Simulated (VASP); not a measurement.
Here is a VASP 6.6.1 calculation.

File INCAR:

```
SYSTEM = Mg3Sn2N2
ALGO = Normal
EDIFF = 1E-7
EDIFFG = -0.08
ENCUT = 840
GGA = PE
GGA_COMPAT = .FALSE.
IBRION = 2
ISIF = 3
ISMEAR = 0
LASPH = .TRUE.
LCHARG = .FALSE.
LREAL = .FALSE.
LWAVE = .FALSE.
NELM = 120
NELMIN = 4
NSW = 36
PREC = Accurate
SIGMA = 0.2
```

Contents of KPOINTS:

```
k-points
0
G
  5 5 2
  0 0 0
```

Contents of POSCAR:

```
Mg3Sn2N2
1.0
    3.4000000000      0.0000000000      0.0000000000
   -1.7000000000      2.9444863700      0.0000000000
    0.0000000000      0.0000000000     12.1700000000
Mg Sn N
3 2 2
Direct
    0.0000000000      0.0000000000      0.0000000000
    0.6666666700      0.3333333300      0.1930000000
    0.3333333300      0.6666666700      0.8070000000
    0.3333333300      0.6666666700      0.4010000000
    0.6666666700      0.3333333300      0.5990000000
    0.3333333300      0.6666666700      0.0950000000
    0.6666666700      0.3333333300      0.9050000000
```

Potentials or basis: VASP PAW PBE potentials, release 64 (Mg_sv, Sn_d, N).

The run is started by

```bash
$ cat potpaw_PBE.64/Mg_sv/POTCAR potpaw_PBE.64/Sn_d/POTCAR potpaw_PBE.64/N/POTCAR > POTCAR
$ mpirun -np 1 vasp_std > vasp.out
```

(1) What does it give for the relaxed volume?

(2) What does it give for the space group after relaxing (to 0.1 Å)?

## Answers

(1) 16.84 Å³/atom.

(2) P-3m1 (No. 164).

Caveat: the k points lie up to 0.43 Å⁻¹ apart in the final cell, too coarse for converged energies and pressures of a metal.

Timing: the PBE cell relaxation behind this (7 atoms in its input) took 17 min on one MPI rank of Intel Xeon Platinum 8259CL (Skylake/Cascade Lake). The host was shared with other jobs.
